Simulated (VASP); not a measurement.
# Sb2S5 (P-6) in VASP: single point with PBE

Aim: the single point of Sb2S5 with PBE.

All numbers are computed with VASP 6.6.1; they aren't measurements. Logs are shortened: lines on timing, memory, paths and dates and some standing lists are left out, and cuts for length are marked.

### Step 1. The cell of the first run

Symmetry: P-6, No. 174, hexagonal system. The conventional cell has a = 6.789 Å, b = 6.789 Å, c = 4.725 Å, α = 90.00°, β = 90.00°, γ = 120.00°. Within 4.0 Å of Sb (site symmetry -6) lie 9 S at 2.98 to 3.92 Å. Sb (site symmetry -6) has 5 S at 2.36 to 2.70 Å within 3.1 Å. Within 3.2 Å of S (site symmetry m) lie 3 S at 2.35 to 3.16 Å and 3 Sb at 2.70 to 2.98 Å. S (site symmetry -6) has 2 Sb at 2.36 Å within 3.1 Å. Within 3.1 Å of S (site symmetry -6) lie 3 S at 2.35 Å.

The cell was generated, and may not be a known phase.

### Step 2. Single point, PBE

INCAR reads:

```
ALGO = Normal
EDIFF = 1E-6
ENCUT = 500
GGA = PE
GGA_COMPAT = False
ISIF = 2
ISMEAR = 0
LASPH = True
LCHARG = True
LELF = True
LREAL = False
LVHAR = True
LWAVE = False
NBANDS = 29
NELM = 120
PREC = Accurate
SIGMA = 0.15
```

KPOINTS reads:

```
k-points
0
Gamma
  3 3 2
```

POSCAR reads:

```
Sb2S5
1.0
    6.7886061987      0.0000000000      0.0000000000
   -3.3943030993      5.8791054243      0.0000000000
    0.0000000000      0.0000000000      4.7248984872
Sb S
2 5
Direct
    0.6666666667      0.3333333333      0.5000000000
    0.3333333333      0.6666666667      0.0000000000
    0.3808686248      0.0862359469      0.0000000000
    0.9137640531      0.2946326779      0.0000000000
    0.7053673221      0.6191313752      0.0000000000
    0.3333333333      0.6666666667      0.5000000000
    0.0000000000      0.0000000000      0.0000000000
```

Potentials or basis: VASP PAW PBE potentials, release 64 (Sb, S).

Command:

```sh
$ cat potpaw_PBE.64/Sb/POTCAR potpaw_PBE.64/S/POTCAR > POTCAR
$ mpirun -np 1 vasp_std > vasp.out
```

OUTCAR:

```text
EDIFF = 1E-6
   ENCUT = 500
   GGA = PE
   ISIF = 2
   ISMEAR = 0
   LASPH = True
   LREAL = False
   NELM = 120
   PREC = Accurate

 ion  position               nearest neighbor table
   1  0.667  0.333  0.500-   4 2.98   4 2.98   3 2.98   3 2.98   5 2.98   5 2.98
   2  0.333  0.667  0.000-   6 2.36   6 2.36   3 2.70   4 2.70   5 2.70
   3  0.381  0.086  0.000-   7 2.35   2 2.70   1 2.98   1 2.98
   4  0.914  0.295  0.000-   7 2.35   2 2.70   1 2.98   1 2.98
   5  0.705  0.619  0.000-   7 2.35   2 2.70   1 2.98   1 2.98
   6  0.333  0.667  0.500-   2 2.36   2 2.36
   7  0.000  0.000  0.000-   4 2.35   5 2.35   3 2.35

  LATTYP: Found a hexagonal cell.
 ALAT       =     6.7886061987
 C/A-ratio  =     0.6960042090

  Lattice vectors:

 A1 = (   6.7886061987,   0.0000000000,   0.0000000000)
 A2 = (  -3.3943030993,   5.8791054243,   0.0000000000)
 A3 = (   0.0000000000,   0.0000000000,   4.7248984872)

Analysis of symmetry for initial positions (statically):
=====================================================================
 Subroutine PRICEL returns:
 Original cell was already a primitive cell.

 Routine SETGRP: Setting up the symmetry group for a
 hexagonal supercell.

 Subroutine GETGRP returns: Found  6 space group operations
 (whereof  6 operations were pure point group operations)
 out of a pool of 24 trial point group operations.

The static configuration has the point symmetry C_3h.

Analysis of symmetry for dynamics (positions and initial velocities):
=====================================================================
 Subroutine PRICEL returns:
 Original cell was already a primitive cell.

 Routine SETGRP: Setting up the symmetry group for a
 hexagonal supercell.

 Subroutine GETGRP returns: Found  6 space group operations
 (whereof  6 operations were pure point group operations)
 out of a pool of 24 trial point group operations.

The dynamic configuration has the point symmetry C_3h.

 Subroutine INISYM returns: Found  6 space group operations
 (whereof  6 operations are pure point group operations),
 and found     1 'primitive' translations

----------------------------------------------------------------------------------------

                                     Primitive cell

  volume of cell :     188.5751

  direct lattice vectors                    reciprocal lattice vectors
     6.788606199  0.000000000  0.000000000     0.147305643  0.085046953  0.000000000
    -3.394303099  5.879105424  0.000000000     0.000000000  0.170093905  0.000000000
     0.000000000  0.000000000  4.724898487     0.000000000  0.000000000  0.211644759

  length of vectors
     6.788606199  6.788606199  4.724898487     0.170093905  0.170093905  0.211644759

  position of ions in fractional coordinates (direct lattice)
     0.666666667  0.333333333  0.500000000
     0.333333333  0.666666667  0.000000000
     0.380868625  0.086235947  0.000000000
     0.913764053  0.294632678  0.000000000
     0.705367322  0.619131375  0.000000000
     0.333333333  0.666666667  0.500000000
     0.000000000  0.000000000  0.000000000

  ion indices of the primitive-cell ions
   primitive index   ion index
                 1           1
                 2           2
                 3           3
                 4           4
                 5           5
                 6           6
                 7           7

----------------------------------------------------------------------------------------

 KPOINTS: k-points

Automatic generation of k-mesh.
 Grid dimensions read from file:
 generate k-points for:    3    3    2

 Generating k-lattice:

  Cartesian coordinates                     Fractional coordinates (reciprocal lattice)
     0.049101881  0.028348984  0.000000000     0.333333333 -0.000000000  0.000000000
     0.000000000  0.056697968  0.000000000     0.000000000  0.333333333  0.000000000
     0.000000000  0.000000000  0.105822379     0.000000000  0.000000000  0.500000000

  Length of vectors
     0.056697968  0.056697968  0.105822379

  Shift w.r.t. Gamma in fractional coordinates (k-lattice)
     0.000000000  0.000000000  0.000000000

 Subroutine IBZKPT returns following result:
 ===========================================

 Found      6 irreducible k-points:

 Following reciprocal coordinates:
            Coordinates               Weight
  0.000000  0.000000  0.000000      1.000000
  0.333333  0.000000  0.000000      6.000000
  0.333333  0.333333  0.000000      2.000000
  0.000000  0.000000  0.500000      1.000000
  0.333333  0.000000  0.500000      6.000000
  0.333333  0.333333  0.500000      2.000000
   k-points           NKPTS =      6   k-points in BZ     NKDIM =      6   number of bands    NBANDS=     29
   number of dos      NEDOS =    301   number of ions     NIONS =      7
   total plane-waves  NPLWV =  90000
   dimension x,y,z NGX =    50 NGY =   50 NGZ =   36
   dimension x,y,z NGXF=   100 NGYF=  100 NGZF=   72
   ions per type =               2   5
   NGX,Y,Z   is equivalent  to a cutoff of  12.24, 12.24, 12.67 a.u.
   NGXF,Y,Z  is equivalent  to a cutoff of  24.49, 24.49, 25.33 a.u.
 SYSTEM =  unknown system
   PREC   = accura    normal or accurate (medium, high low for compatibility)
   ISTART =      0    job   : 0-new  1-cont  2-samecut
   ICHARG =      2    charge: 1-file 2-atom 10-const
   ISPIN  =      1    spin polarized calculation?
   LNONCOLLINEAR =      F non collinear calculations
   LSORBIT =      F    spin-orbit coupling
   LASPH  =      T    aspherical Exc in radial PAW
   ENCUT  =  500.0 eV  36.75 Ry    6.06 a.u.  12.38 12.38  8.61*2*pi/ulx,y,z
   NELM   =    120;   NELMIN=  2; NELMDL= -5     # of ELM steps
   EDIFF  = 0.1E-05   stopping-criterion for ELM
   LREAL  =      F    real-space projection
   EDIFFG = 0.1E-04   stopping-criterion for IOM
   NSW    =      0    number of steps for IOM
   IBRION =     -1    ionic relax: 0-MD 1-quasi-New 2-CG
   NFREE  =      0    steps in history (QN), initial steepest desc. (CG)
   ISIF   =      2    stress and relaxation
   ISYM   =      2    0-nonsym 1-usesym 2-fastsym
   POTIM  = 0.5000    time-step for ionic-motion
   TEBEG  =    0.0;   TEEND  =   0.0 temperature during run
   PSTRESS=    0.0 pullay stress
   NELECT =      40.0000    total number of electrons
   NUPDOWN=      -1.0000    fix difference up-down
   EMIN   =  10.00;   EMAX   =-10.00  energy-range for DOS
   EFERMI =   0.00;   METHOD = LEGACY
   ISMEAR =     0;   SIGMA  =   0.15  broadening in eV -4-tet -1-fermi 0-gaus
   EFERMI_NEDOS =   21; number of points for ismear=-14 and -15
   IALGO  =     38    algorithm
   IMIX   =      4    mixing-type and parameters
     AMIX     =   0.40;   BMIX     =  1.00
     AMIX_MAG =   1.60;   BMIX_MAG =  1.00
  volume/ion in A,a.u.               =      26.94       181.80
  Fermi-wavevector in a.u.,A,eV,Ry     =   0.976338  1.845011 12.969553  0.953235
  Thomas-Fermi vector in A             =   2.106948
   LORBIT       =      0    0 simple, 1 ext, 2 COOP (PROOUT), +10 PAW based schemes
   GGA     = PE    functional components
   LHFCALC =     F    Hartree Fock is set to
   AEXX    =    0.0000 exact exchange contribution
   IVDW    =     0    specifies the selected vdW correction
   LEPSILON=     F    determine dielectric tensor
   LRPA    =     F    only Hartree local field effects (RPA)
 non-spin polarized calculation
 Gauss-broadening in eV      SIGMA  =   0.15
  energy-cutoff  :      500.00
  volume of cell :      188.58
 maximum number of plane-waves:      4818
 NGX is ok and might be reduce to    50
   NGX = 25   NGY = 25   NGZ = 17

 number of electron      40.0000005 magnetization

 Free energy of the ion-electron system (eV)
  ---------------------------------------------------
  ext. energy  EPLUGINS =         0.00000000
  ---------------------------------------------------
  free energy    TOTEN  =       -26.24121478 eV

  energy without entropy =      -26.18476169  energy(sigma->0) =      -26.21298823

 E-fermi :   4.3538     XC(G=0):  -8.6767

 val. band max:        4.3319104551   @ k =   0.3333   0.0000   0.0000
 cond. band min:       4.4146815605   @ k =   0.3333   0.0000   0.5000
 fundamental gap:      0.0827711054
 Fermi energy:         4.3537509336

 k-point     1 :       0.0000    0.0000    0.0000
  band No.  band energies     occupation
      1     -11.0083      2.00000
      2      -9.7625      2.00000
      3      -8.5637      2.00000
      4      -8.5637      2.00000
      5      -7.5528      2.00000
      6      -4.4160      2.00000
[... 21 lines left out ...]
     28       8.6228      0.00000
     29       9.1537      0.00000

 k-point     2 :       0.3333    0.0000    0.0000
  band No.  band energies     occupation
      1     -10.7349      2.00000
      2     -10.0651      2.00000
      3      -9.1445      2.00000
      4      -8.4339      2.00000
      5      -6.8924      2.00000
      6      -4.4341      2.00000
[... 21 lines left out ...]
     28       9.4276      0.00000
     29       9.7205      0.00000

 k-point     3 :       0.3333    0.3333    0.0000
  band No.  band energies     occupation
      1     -10.3986      2.00000
      2     -10.3293      2.00000
      3      -9.5016      2.00000
      4      -8.2879      2.00000
      5      -6.6025      2.00000
      6      -4.4885      2.00000
[... 21 lines left out ...]
     28       9.5823      0.00000
     29      10.2748      0.00000

 k-point     4 :       0.0000    0.0000    0.5000
  band No.  band energies     occupation
      1     -10.6748      2.00000
      2      -9.3509      2.00000
      3      -8.4964      2.00000
      4      -8.4964      2.00000
      5      -7.8454      2.00000
      6      -6.2176      2.00000
[... 21 lines left out ...]
     28       7.0071      0.00000
     29      10.0874      0.00000

 k-point     5 :       0.3333    0.0000    0.5000
  band No.  band energies     occupation
      1     -10.4527      2.00000
      2      -9.3451      2.00000
      3      -9.1584      2.00000
      4      -8.7300      2.00000
      5      -7.1716      2.00000
      6      -6.0950      2.00000
[... 21 lines left out ...]
     28       7.4026      0.00000
     29       9.9940      0.00000

 k-point     6 :       0.3333    0.3333    0.5000
  band No.  band energies     occupation
      1     -10.2920      2.00000
      2      -9.3422      2.00000
      3      -9.2380      2.00000
      4      -9.1057      2.00000
      5      -6.5252      2.00000
      6      -6.3829      2.00000
[... 21 lines left out ...]
     28       7.3598      0.00000
     29      10.0970      0.00000

------------------------ aborting loop because EDIFF is reached ----------------------------------------

  FORCE on cell =-STRESS in cart. coord.  units (eV):
  Direction    XX          YY          ZZ          XY          YZ          ZX
  --------------------------------------------------------------------------------------
  -------------------------------------------------------------------------------------
  Total        0.0798102      0.0798102     -0.0089383     -0.0000001      0.0000000     -0.0000000
  in kB        0.6780857      0.6780857     -0.0759422     -0.0000011      0.0000000     -0.0000000
  external PRESSURE =       0.4267431 kB  Pullay stress =       0.0000000 kB

 VOLUME and BASIS-vectors are now :
 -----------------------------------------------------------------------------
  energy-cutoff  :      500.00
  volume of cell :      188.58
      direct lattice vectors                 reciprocal lattice vectors
     6.788606199  0.000000000  0.000000000     0.147305643  0.085046953  0.000000000
    -3.394303099  5.879105424  0.000000000     0.000000000  0.170093905  0.000000000
     0.000000000  0.000000000  4.724898487     0.000000000  0.000000000  0.211644759

 POSITION                                       TOTAL-FORCE (eV/Angst)
 -----------------------------------------------------------------------------------
      3.39430      1.95970      2.36245        -0.000000      0.000000     -0.000000
     -0.00000      3.91940      0.00000        -0.000000      0.000000     -0.000000
      2.29286      0.50699      0.00000        -0.012668      0.056584      0.000000
      5.20311      1.73218      0.00000        -0.042669     -0.039263     -0.000000
      2.68694      3.63994      0.00000         0.055337     -0.017321     -0.000000
     -0.00000      3.91940      2.36245        -0.000000      0.000000     -0.000000
      0.00000      0.00000      0.00000         0.000000      0.000000     -0.000000
 -----------------------------------------------------------------------------------
    total drift:                                0.000000      0.000000     -0.000000

  FREE ENERGIE OF THE ION-ELECTRON SYSTEM (eV)
  ---------------------------------------------------
  free  energy   TOTEN  =       -26.2412147809 eV

  energy  without entropy=      -26.1847616863  energy(sigma->0) =      -26.21298823
```

It took 45 s on 1 thread of Intel Xeon 8481C, shared host; peak memory 0.28 GiB.

Results:

```yaml
Free_energy: -26.2412 eV
Pressure: 0.0 GPa
Largest_force: 0.058 eV/Å
Band_gap_on_the_k_mesh: zero (bands 20 and 21 overlap by 1.06 eV)
```

Forces in eV/Å, atoms in the order of the input:
```
Sb   0.000  0.000  0.000
Sb   0.000  0.000  0.000
S   -0.013  0.057  0.000
S   -0.043 -0.039  0.000
S    0.055 -0.017  0.000
S    0.000  0.000  0.000
S    0.000  0.000  0.000
```

Caveat: the k points lie up to 0.66 Å⁻¹ apart, too coarse for converged energies and pressures of a metal; spin-orbit coupling is left out, which moves the levels of the heavy elements.

The gap in the log of VASP goes by the Fermi energy; the results here count the filled bands.